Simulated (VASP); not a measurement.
# InSb3 (Pm-3m) in VASP: a series of runs, part 2 of 2

VASP 6.6.1. The steps go on from the part before.

### Step 4. Single point, PBE

This run uses another cell than the first one, of 47.16 Å³/atom.

INCAR

```
SYSTEM = InSb3
PREC     = Accurate       ! precision mode
ENCUT    = 500            ! plane-wave cutoff, eV
EDIFF    = 1E-6           ! SCF threshold, eV
ISMEAR   = 1              ! smearing method
SIGMA    = 0.02           ! smearing width, eV
LREAL    = .False.        ! projectors in reciprocal space
LASPH    = .True.         ! aspherical terms in the spheres
NELM     = 120            ! most SCF steps
ALGO     = Normal         ! electronic algorithm
ISIF     = 2              ! what is computed and relaxed
LWAVE    = .False.        ! write WAVECAR
LCHARG   = .False.        ! write CHGCAR
GGA      = PE             ! functional
NBANDS   = 22             ! bands
GGA_COMPAT= .False.
```

KPOINTS

```
regular mesh
0
Gamma
  3 3 3
  0 0 0
```

POSCAR

```
InSb3
1.0
    5.7352631566      0.0000000000      0.0000000000
    0.0000000000      5.7352631566      0.0000000000
    0.0000000000      0.0000000000      5.7352631566
In Sb
1 3
Direct
    0.0000000000      0.0000000000      0.0000000000
    0.5000000000      0.0000000000      0.0000000000
    0.0000000000      0.0000000000      0.5000000000
    0.0000000000      0.5000000000      0.0000000000
```

Potentials or basis: VASP PAW PBE potentials, release 64 (In_d, Sb).

On the command line:

```console
$ cat potpaw_PBE.64/In_d/POTCAR potpaw_PBE.64/Sb/POTCAR > POTCAR
$ mpirun -np 1 vasp_std > vasp.out
```

OUTCAR:

```text
SYSTEM = InSb3
   PREC = Accurate
   ENCUT = 500
   EDIFF = 1E-6
   ISMEAR = 1
   LREAL = .False.
   LASPH = .True.
   NELM = 120
   ISIF = 2
   GGA = PE

 ion  position               nearest neighbor table
   1  0.000  0.000  0.000-   2 2.87   3 2.87   4 2.87   3 2.87   4 2.87   2 2.87
   2  0.500  0.000  0.000-   1 2.87   1 2.87
   3  0.000  0.000  0.500-   1 2.87   1 2.87
   4  0.000  0.500  0.000-   1 2.87   1 2.87

  LATTYP: Found a simple cubic cell.
 ALAT       =     5.7352631566

  Lattice vectors:

 A1 = (   5.7352631566,   0.0000000000,   0.0000000000)
 A2 = (   0.0000000000,   5.7352631566,   0.0000000000)
 A3 = (   0.0000000000,   0.0000000000,   5.7352631566)

Analysis of symmetry for initial positions (statically):
=====================================================================
 Subroutine PRICEL returns:
 Original cell was already a primitive cell.

 Routine SETGRP: Setting up the symmetry group for a
 simple cubic supercell.

 Subroutine GETGRP returns: Found 48 space group operations
 (whereof 48 operations were pure point group operations)
[... 147 lines left out ...]

 E-fermi :   2.2954     XC(G=0):  -7.3226

 val. band max:        2.1731128153   @ k =   0.3333   0.3333   0.0000
 cond. band min:       2.3040989266   @ k =   0.3333   0.3333   0.0000
 fundamental gap:      0.1309861113
 Fermi energy:         2.2953670037

 k-point     1 :       0.0000    0.0000    0.0000
  band No.  band energies     occupation
      1     -12.3441      2.00000
      2     -12.3441      2.00000
      3     -12.1625      2.00000
      4     -12.1625      2.00000
      5     -12.1625      2.00000
      6      -7.9839      2.00000
[... 89 lines left out ...]
     21       7.5236      0.00000
     22       8.0961      0.00000

------------------------ aborting loop because EDIFF is reached ----------------------------------------

  FORCE on cell =-STRESS in cart. coord.  units (eV):
  Direction    XX          YY          ZZ          XY          YZ          ZX
  --------------------------------------------------------------------------------------
  -------------------------------------------------------------------------------------
  Total        0.4202310      0.4202310      0.4202310      0.0000000     -0.0000000      0.0000000
  in kB        3.5689346      3.5689346      3.5689346      0.0000000     -0.0000000      0.0000000
  external PRESSURE =       3.5689346 kB  Pullay stress =       0.0000000 kB

 VOLUME and BASIS-vectors are now :
 -----------------------------------------------------------------------------
  energy-cutoff  :      500.00
  volume of cell :      188.65
      direct lattice vectors                 reciprocal lattice vectors
     5.735263157  0.000000000  0.000000000     0.174359916  0.000000000  0.000000000
     0.000000000  5.735263157  0.000000000     0.000000000  0.174359916  0.000000000
     0.000000000  0.000000000  5.735263157     0.000000000  0.000000000  0.174359916

 POSITION                                       TOTAL-FORCE (eV/Angst)
 -----------------------------------------------------------------------------------
      0.00000      0.00000      0.00000         0.000000      0.000000      0.000000
      2.86763      0.00000      0.00000         0.000000      0.000000      0.000000
      0.00000      0.00000      2.86763         0.000000      0.000000      0.000000
      0.00000      2.86763      0.00000         0.000000      0.000000      0.000000
 -----------------------------------------------------------------------------------
    total drift:                               -0.000000     -0.000000     -0.000000

  FREE ENERGIE OF THE ION-ELECTRON SYSTEM (eV)
  ---------------------------------------------------
  free  energy   TOTEN  =       -10.9200390285 eV

  energy  without entropy=      -10.9187578440  energy(sigma->0) =      -10.91961197
```

OSZICAR:

```text
N       E                     dE             d eps       ncg     rms          rms(c)
DAV:   1     0.175634866543E+03    0.17563E+03   -0.99353E+03   176   0.101E+03
DAV:   2     0.451678256128E+01   -0.17112E+03   -0.16597E+03   194   0.235E+02
DAV:   3    -0.104295655269E+02   -0.14946E+02   -0.14510E+02   206   0.816E+01
DAV:   4    -0.109827453814E+02   -0.55318E+00   -0.55180E+00   204   0.182E+01
DAV:   5    -0.110007672867E+02   -0.18022E-01   -0.18019E-01   272   0.285E+00    0.428E+00
DAV:   6    -0.109394780648E+02    0.61289E-01   -0.66782E-02   218   0.330E+00    0.227E+00
DAV:   7    -0.109187817576E+02    0.20696E-01   -0.58126E-02   242   0.221E+00    0.270E-01
DAV:   8    -0.109195532034E+02   -0.77145E-03   -0.42892E-03   188   0.622E-01    0.754E-02
DAV:   9    -0.109199243585E+02   -0.37116E-03   -0.34784E-04   226   0.142E-01    0.358E-02
DAV:  10    -0.109199861956E+02   -0.61837E-04   -0.34621E-05   184   0.349E-02    0.123E-02
DAV:  11    -0.109200328704E+02   -0.46675E-04   -0.33662E-05   194   0.270E-02    0.657E-03
DAV:  12    -0.109200372022E+02   -0.43318E-05   -0.21215E-06   168   0.776E-03    0.217E-03
DAV:  13    -0.109200389278E+02   -0.17256E-05   -0.16023E-06   156   0.828E-03    0.673E-04
DAV:  14    -0.109200390285E+02   -0.10072E-06   -0.75612E-08   136   0.262E-03
   1 F= -.10920039E+02 E0= -.10919612E+02  d E =-.128118E-02
```

Run time: 26 s. Hardware: 1 thread of Intel Xeon (Emerald Rapids), shared host; peak memory 0.24 GiB.

Results:

```
Free energy            : -10.9200 eV
Pressure               : 0.4 GPa
Band gap on the k mesh : zero (bands 14 and 15 overlap by 0.41 eV)
```

Caveat: the k points lie up to 0.37 Å⁻¹ apart; semilocal functionals underestimate gaps, and a narrow one can read as zero; spin-orbit coupling is left out, which moves the levels of the heavy elements.

### Step 5. Summary

| task | cell | gap on the mesh (eV) | pressure (GPa) |
| --- | --- | --- | --- |
| relaxation of cell and atoms | relaxed from a = 4.789 Å, 4 atoms, atomic positions A | none | -0.1 |
| relaxation of cell and atoms | relaxed from a = 5.250 Å, 4 atoms, atomic positions B | none | 0.0 |
| single point | a = 5.735 Å, 4 atoms, atomic positions B | none | 0.4 |

Alike in all rows: level PBE; potentials or basis VASP PAW PBE potentials, release 64 (In_d, Sb); no spin polarisation; k mesh 3 × 3 × 3; cutoff (eV) 500; smearing methfessel-paxton 0.02 eV.

Caveats: all runs use coarse meshes; spin-orbit coupling is left out, which moves the levels of the heavy elements; semilocal functionals underestimate gaps, and a narrow one can read as zero (at least some runs); the relaxation stopped at its first step, so nothing moved (at least some runs); the volume moved by over 15 % at a fixed basis, so the end points are rough (at least some runs).

Total energies depend on the potentials used, so only differences within one code and one set of settings carry meaning.

The gap in the log of VASP goes by the Fermi energy; the results here count the filled bands.